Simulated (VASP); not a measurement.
Input of a VASP 6.6.1 run:

The input INCAR:

```
SYSTEM = AlN
  PREC = Accurate
  ENCUT = 520
  EDIFF = 1E-6
  ISMEAR = 0
  SIGMA = 0.02
  LREAL = .FALSE.
  LASPH = .TRUE.
  NELM = 100
  ALGO = Normal
  ISIF = 2
  LWAVE = .FALSE.
  LCHARG = .TRUE.
  GGA = PS
  LELF = .TRUE.
  LVHAR = .TRUE.
  ISYM = 0
  NBANDS = 16
```

File KPOINTS:

```
Automatic mesh
0
G
  9 5 10
  0 0 0
```

File POSCAR:

```
AlN
1.0
    3.0758056077      0.0000000000      0.0000000000
    0.0000000000      5.0477112833      0.0000000000
    1.5379028038      0.0000000000      2.6956040290
Al N
2 2
Direct
    0.3333333333     -0.0015080759      0.3333333333
    0.6666666667      0.4984919241      0.6666666667
    0.3333333333      0.6165080759      0.3333333333
    0.6666666667      0.1165080759      0.6666666667
```

Potentials or basis: VASP PAW PBE potentials, release 64 (Al, N).

Command:

```bash
$ cat potpaw_PBE.64/Al/POTCAR potpaw_PBE.64/N/POTCAR > POTCAR
$ mpirun -np 1 vasp_std > vasp.out
```

Question: Predict the pressure.

Answer: 0.2 GPa.

Question: Predict the largest force.

Answer: 0.249 eV/Å.

Question: Estimate the band gap on the k mesh.

Answer: 4.15 eV.

Forces in eV/Å, atoms in the order of the input:
```
Al   0.000 -0.213 -0.112
Al   0.000 -0.213  0.112
N    0.000  0.213 -0.130
N    0.000  0.213  0.130
```

Caveat: the stress differs along the axes, from -5 to 5 GPa; the PAW data sets were made with another functional, which shifts forces and pressure a little.

Cost: the PBEsol single point behind this (4 atoms in its input) needed 37 s (wall time) on one MPI rank of Intel Xeon 6975P-C (Granite Rapids). The host was shared with other jobs.
